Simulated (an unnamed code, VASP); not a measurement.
**Two plane-wave programs on SrO**

```xyz
4
Lattice="3.5533 0.0000 0.0000 -1.7766 3.0772 0.0000 0.0000 0.0000 6.2173" Properties=species:S:1:pos:R:3 pbc="T T T"
Sr    0.0000    2.0515    1.5543
Sr    1.7766    1.0257    4.6630
O     0.0000    0.0000    0.0000
O     0.0000    0.0000    3.1087
```

Alike in both runs: task single point; functional r2SCAN; k mesh 6 × 6 × 4; occupations gaussian, width 0.1 eV; no spin polarisation.

|  | VASP | unnamed code |
| --- | --- | --- |
| version | VASP 6.6.1 | unnamed code |
| potentials or method | VASP PAW PBE potentials, release 64 (Sr_sv, O) | scalar-relativistic, plane waves, PAW |
| plane-wave cutoff (eV) | 520 | 500 |
| valence electrons in the cell | 32 | 32 |

|  | VASP | unnamed code | unnamed code less VASP |
| --- | --- | --- | --- |
| gap on the k mesh at the Fermi level (eV) | 3.49 | 3.53 | +0.041 |
| least direct gap on the mesh (eV) | 3.67 | 3.66 | -0.011 |
| pressure (GPa) | 0.1 | -0.4 | -0.52 |

VASP's potentials were made for PBE, not for r2SCAN. With one functional, cell and mesh, what is left measures potentials, basis and numerics.

How long it took:

- unnamed code: 14 s of wall time on 2 threads of an AMD EPYC (Zen 3), started by `dft run input.yaml --threads 2 --pin off --max-ram 5120MiB --backend cpu --events-out ev --progress --plain --runs-dir out`.

Each run was timed once on a shared host, so it is rough. A time includes anything else that the run computed. The unnamed code was a development build.
